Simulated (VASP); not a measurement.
# BN (P6_3mc) in VASP: single point with PBEsol

Aim: the single point of BN with PBEsol.

Everything below comes from runs of VASP 6.6.1. Logs are shortened: lines on timing, memory, paths and dates and some standing lists are left out, and cuts for length are marked.

## Step 1: The cell of the first run

It takes space group P6_3mc (No. 186, hexagonal). Conventional cell: a = 2.565 Å, b = 2.565 Å, c = 4.104 Å, α = 90.00°, β = 90.00°, γ = 120.00°. Within 2.1 Å of B (site symmetry 3m) lie 4 N at 1.56 Å. N (site symmetry 3m) has 4 B at 1.56 Å within 2.1 Å.

## Step 2: Single point, PBEsol

Contents of INCAR:

```
  PREC = Accurate
  ENCUT = 600
  EDIFF = 1E-6
  ISMEAR = 0
  SIGMA = 0.1
  LREAL = False
  LASPH = True
  NELM = 120
  ALGO = Normal
  ISIF = 2
  LWAVE = False
  LCHARG = False
  GGA = PS
  NBANDS = 16
  GGA_COMPAT = False
```

Contents of KPOINTS:

```
regular mesh
0
Gamma
  9 9 4
```

Contents of POSCAR:

```
BN
1.0
    2.5650882900      0.0000000000      0.0000000000
   -1.2825441400      2.2214316200      0.0000000000
    0.0000000000      0.0000000000      4.1043060600
B N
2 2
Direct
    0.3333333300      0.6666666700      0.0000000000
    0.6666666700      0.3333333300      0.5000000000
    0.3333333300      0.6666666700      0.3800000000
    0.6666666700      0.3333333300      0.8800000000
```

Potentials or basis: VASP PAW PBE potentials, release 64 (B, N).

Run with:

```sh
$ cat potpaw_PBE.64/B/POTCAR potpaw_PBE.64/N/POTCAR > POTCAR
$ mpirun -np 1 vasp_std > vasp.out
```

OUTCAR:

```text
PREC = Accurate
   ENCUT = 600
   EDIFF = 1E-6
   ISMEAR = 0
   LREAL = False
   LASPH = True
   NELM = 120
   ISIF = 2
   GGA = PS

 ion  position               nearest neighbor table
   1  0.333  0.667  0.000-   3 1.56   4 1.56   4 1.56   4 1.56
   2  0.667  0.333  0.500-   4 1.56   3 1.56   3 1.56   3 1.56
   3  0.333  0.667  0.380-   1 1.56   2 1.56   2 1.56   2 1.56
   4  0.667  0.333  0.880-   2 1.56   1 1.56   1 1.56   1 1.56

  LATTYP: Found a hexagonal cell.
 ALAT       =     2.5650882900
 C/A-ratio  =     1.6000642457

  Lattice vectors:

 A1 = (   2.5650882900,   0.0000000000,   0.0000000000)
 A2 = (  -1.2825441400,   2.2214316200,   0.0000000000)
 A3 = (   0.0000000000,   0.0000000000,   4.1043060600)

Analysis of symmetry for initial positions (statically):
=====================================================================
 Subroutine PRICEL returns:
 Original cell was already a primitive cell.

 Routine SETGRP: Setting up the symmetry group for a
 hexagonal supercell.

 Subroutine GETGRP returns: Found 12 space group operations
 (whereof  6 operations were pure point group operations)
 out of a pool of 24 trial point group operations.

The static configuration has the point symmetry C_3v.
 The point group associated with its full space group is C_6v.

Analysis of symmetry for dynamics (positions and initial velocities):
=====================================================================
 Subroutine PRICEL returns:
 Original cell was already a primitive cell.

 Routine SETGRP: Setting up the symmetry group for a
 hexagonal supercell.

 Subroutine GETGRP returns: Found 12 space group operations
 (whereof  6 operations were pure point group operations)
 out of a pool of 24 trial point group operations.

The dynamic configuration has the point symmetry C_3v.
 The point group associated with its full space group is C_6v.

 Subroutine INISYM returns: Found 12 space group operations
 (whereof  6 operations are pure point group operations),
 and found     1 'primitive' translations

----------------------------------------------------------------------------------------

                                     Primitive cell

  volume of cell :      23.3870

  direct lattice vectors                    reciprocal lattice vectors
     2.565088290  0.000000000  0.000000000     0.389850129  0.225080076  0.000000000
    -1.282544140  2.221431620  0.000000000     0.000000000  0.450160154  0.000000000
     0.000000000  0.000000000  4.104306060     0.000000000  0.000000000  0.243646547

  length of vectors
     2.565088290  2.565088286  4.104306060     0.450160153  0.450160154  0.243646547

  position of ions in fractional coordinates (direct lattice)
     0.333333330  0.666666670  0.000000000
     0.666666670  0.333333330  0.500000000
     0.333333330  0.666666670  0.380000000
     0.666666670  0.333333330  0.880000000

  ion indices of the primitive-cell ions
   primitive index   ion index
                 1           1
                 2           2
                 3           3
                 4           4

----------------------------------------------------------------------------------------

 KPOINTS: regular mesh

Automatic generation of k-mesh.
 Grid dimensions read from file:
 generate k-points for:    9    9    4

 Generating k-lattice:

  Cartesian coordinates                     Fractional coordinates (reciprocal lattice)
     0.043316681  0.025008897  0.000000000     0.111111111 -0.000000000  0.000000000
     0.000000000  0.050017795  0.000000000     0.000000000  0.111111111  0.000000000
     0.000000000  0.000000000  0.060911637     0.000000000  0.000000000  0.250000000

  Length of vectors
     0.050017795  0.050017795  0.060911637

  Shift w.r.t. Gamma in fractional coordinates (k-lattice)
     0.000000000  0.000000000  0.000000000

 Subroutine IBZKPT returns following result:
 ===========================================

 Found     36 irreducible k-points:

 Following reciprocal coordinates:
            Coordinates               Weight
  0.000000  0.000000  0.000000      1.000000
  0.111111  0.000000  0.000000      6.000000
  0.222222  0.000000  0.000000      6.000000
  0.333333  0.000000  0.000000      6.000000
  0.444444  0.000000  0.000000      6.000000
  0.111111  0.111111  0.000000      6.000000
[... 16 lines left out ...]
  0.333333  0.222222  0.250000     24.000000
  0.333333  0.333333  0.250000      4.000000
 [... further k-points ...]
   k-points           NKPTS =     36   k-points in BZ     NKDIM =     36   number of bands    NBANDS=     16
   number of dos      NEDOS =    301   number of ions     NIONS =      4
   total plane-waves  NPLWV =  14400
   dimension x,y,z NGX =    20 NGY =   20 NGZ =   36
   dimension x,y,z NGXF=    40 NGYF=   40 NGZF=   72
   ions per type =               2   2
   NGX,Y,Z   is equivalent  to a cutoff of  12.96, 12.96, 14.58 a.u.
   NGXF,Y,Z  is equivalent  to a cutoff of  25.92, 25.92, 29.16 a.u.
 SYSTEM =  unknown system
   PREC   = accura    normal or accurate (medium, high low for compatibility)
   ISTART =      0    job   : 0-new  1-cont  2-samecut
   ICHARG =      2    charge: 1-file 2-atom 10-const
   ISPIN  =      1    spin polarized calculation?
   LNONCOLLINEAR =      F non collinear calculations
   LSORBIT =      F    spin-orbit coupling
   LASPH  =      T    aspherical Exc in radial PAW
   ENCUT  =  600.0 eV  44.10 Ry    6.64 a.u.   5.12  5.12  8.20*2*pi/ulx,y,z
   NELM   =    120;   NELMIN=  2; NELMDL= -5     # of ELM steps
   EDIFF  = 0.1E-05   stopping-criterion for ELM
   LREAL  =      F    real-space projection
   EDIFFG = 0.1E-04   stopping-criterion for IOM
   NSW    =      0    number of steps for IOM
   IBRION =     -1    ionic relax: 0-MD 1-quasi-New 2-CG
   NFREE  =      0    steps in history (QN), initial steepest desc. (CG)
   ISIF   =      2    stress and relaxation
   ISYM   =      2    0-nonsym 1-usesym 2-fastsym
   POTIM  = 0.5000    time-step for ionic-motion
   TEBEG  =    0.0;   TEEND  =   0.0 temperature during run
   PSTRESS=    0.0 pullay stress
   NELECT =      16.0000    total number of electrons
   NUPDOWN=      -1.0000    fix difference up-down
   EMIN   =  10.00;   EMAX   =-10.00  energy-range for DOS
   EFERMI =   0.00;   METHOD = LEGACY
   ISMEAR =     0;   SIGMA  =   0.10  broadening in eV -4-tet -1-fermi 0-gaus
   EFERMI_NEDOS =   21; number of points for ismear=-14 and -15
   IALGO  =     38    algorithm
   IMIX   =      4    mixing-type and parameters
     AMIX     =   0.40;   BMIX     =  1.00
     AMIX_MAG =   1.60;   BMIX_MAG =  1.00
  volume/ion in A,a.u.               =       5.85        39.46
  Fermi-wavevector in a.u.,A,eV,Ry     =   1.442524  2.725976 28.312044  2.080877
  Thomas-Fermi vector in A             =   2.561035
   LORBIT       =      0    0 simple, 1 ext, 2 COOP (PROOUT), +10 PAW based schemes
   GGA     = PS    functional components
   LHFCALC =     F    Hartree Fock is set to
   AEXX    =    0.0000 exact exchange contribution
   IVDW    =     0    specifies the selected vdW correction
   LEPSILON=     F    determine dielectric tensor
   LRPA    =     F    only Hartree local field effects (RPA)
 non-spin polarized calculation
 Gauss-broadening in eV      SIGMA  =   0.10
  energy-cutoff  :      600.00
  volume of cell :       23.39
 maximum number of plane-waves:       808
   NGX = 11   NGY = 11   NGZ = 17

 number of electron      16.0000001 magnetization

 Free energy of the ion-electron system (eV)
  ---------------------------------------------------
  ext. energy  EPLUGINS =         0.00000000
  ---------------------------------------------------
  free energy    TOTEN  =       -36.56967891 eV

  energy without entropy =      -36.56967891  energy(sigma->0) =      -36.56967891

 E-fermi :   8.1270     XC(G=0): -13.0531

 val. band max:        7.6740164584   @ k =   0.0000   0.0000   0.0000
 cond. band min:      12.9303296016   @ k =   0.3333   0.3333   0.0000
 fundamental gap:      5.2563131432
 Fermi energy:         8.1269556377

 k-point     1 :       0.0000    0.0000    0.0000
  band No.  band energies     occupation
      1     -12.9028      2.00000
      2      -8.3346      2.00000
      3      -3.3298      2.00000
      4       5.1708      2.00000
      5       5.1708      2.00000
      6       7.5267      2.00000
[... 8 lines left out ...]
     15      19.4826      0.00000
     16      24.1739      0.00000

 k-point     2 :       0.1111    0.0000    0.0000
  band No.  band energies     occupation
      1     -12.6380      2.00000
      2      -8.1413      2.00000
      3      -3.0678      2.00000
      4       4.0117      2.00000
      5       4.6917      2.00000
      6       6.5801      2.00000
[... 8 lines left out ...]
     15      20.2560      0.00000
     16      23.6929      0.00000

 k-point     3 :       0.2222    0.0000    0.0000
  band No.  band energies     occupation
      1     -11.8589      2.00000
      2      -7.6238      2.00000
      3      -2.3008      2.00000
      4       1.5667      2.00000
      5       3.7227      2.00000
      6       4.4718      2.00000
[... 8 lines left out ...]
     15      22.1052      0.00000
     16      22.7290      0.00000

 k-point     4 :       0.3333    0.0000    0.0000
  band No.  band energies     occupation
      1     -10.6301      2.00000
      2      -7.0779      2.00000
      3      -1.1560      2.00000
      4      -0.7051      2.00000
      5       2.1675      2.00000
      6       2.8588      2.00000
[... 8 lines left out ...]
     15      23.8628      0.00000
     16      24.1457      0.00000
[... 324 lines left out ...]
 k-point    22 :       0.2222    0.2222    0.2500
  band No.  band energies     occupation
      1      -9.6027      2.00000
      2      -7.4841      2.00000
      3      -1.1140      2.00000
      4       0.0277      2.00000
      5       1.6661      2.00000
      6       1.7637      2.00000
[... 8 lines left out ...]
     15      22.9101      0.00000
     16      23.8428      0.00000

 k-point    23 :       0.3333    0.2222    0.2500
  band No.  band energies     occupation
      1      -8.3507      2.00000
      2      -7.2368      2.00000
      3      -1.7777      2.00000
      4      -0.7578      2.00000
      5       0.2643      2.00000
      6       2.2562      2.00000
[... 8 lines left out ...]
     15      23.4943      0.00000
     16      24.2742      0.00000

 k-point    24 :       0.3333    0.3333    0.2500
  band No.  band energies     occupation
      1      -7.5006      2.00000
      2      -7.5006      2.00000
      3      -1.4652      2.00000
      4      -0.7157      2.00000
      5      -0.7157      2.00000
      6       1.3419      2.00000
[... 8 lines left out ...]
     15      24.0667      0.00000
     16      24.0667      0.00000

 [... further k-points ...]

------------------------ aborting loop because EDIFF is reached ----------------------------------------

  FORCE on cell =-STRESS in cart. coord.  units (eV):
  Direction    XX          YY          ZZ          XY          YZ          ZX
  --------------------------------------------------------------------------------------
  -------------------------------------------------------------------------------------
  Total       -1.1304483     -1.1304483      3.4934659     -0.0000000      0.0000000      0.0000000
  in kB      -77.4437318    -77.4437316    239.3272157     -0.0000002      0.0000000      0.0000000
  external PRESSURE =      28.1465841 kB  Pullay stress =       0.0000000 kB

 VOLUME and BASIS-vectors are now :
 -----------------------------------------------------------------------------
  energy-cutoff  :      600.00
  volume of cell :       23.39
      direct lattice vectors                 reciprocal lattice vectors
     2.565088290  0.000000000  0.000000000     0.389850129  0.225080076  0.000000000
    -1.282544140  2.221431620  0.000000000     0.000000000  0.450160154  0.000000000
     0.000000000  0.000000000  4.104306060     0.000000000  0.000000000  0.243646547

 POSITION                                       TOTAL-FORCE (eV/Angst)
 -----------------------------------------------------------------------------------
     -0.00000      1.48095      0.00000         0.000000      0.000000      0.461690
      1.28254      0.74048      2.05215        -0.000000      0.000000      0.461690
     -0.00000      1.48095      1.55964         0.000000     -0.000000     -0.461690
      1.28254      0.74048      3.61179        -0.000000      0.000000     -0.461690
 -----------------------------------------------------------------------------------
    total drift:                               -0.000008      0.000005     -0.000040

  FREE ENERGIE OF THE ION-ELECTRON SYSTEM (eV)
  ---------------------------------------------------
  free  energy   TOTEN  =       -36.5696789127 eV

  energy  without entropy=      -36.5696789127  energy(sigma->0) =      -36.56967891
```

It took 22 s on 1 thread of Intel Xeon 8481C, shared host; peak memory 0.14 GiB.

Results:

* Free energy: -36.5697 eV
* Pressure: 2.8 GPa
* Largest force: 0.462 eV/Å
* Band gap on the k mesh: 5.26 eV (least direct gap 8.05 eV)

Forces on the atoms (eV/Å):
```
B    0.000  0.000  0.462
B    0.000  0.000  0.462
N    0.000  0.000 -0.462
N    0.000  0.000 -0.462
```

Caveat: the stress differs along the axes, from -8 to 24 GPa; the PAW data sets were made with another functional, which shifts forces and pressure a little. A k mesh can miss the band edges.
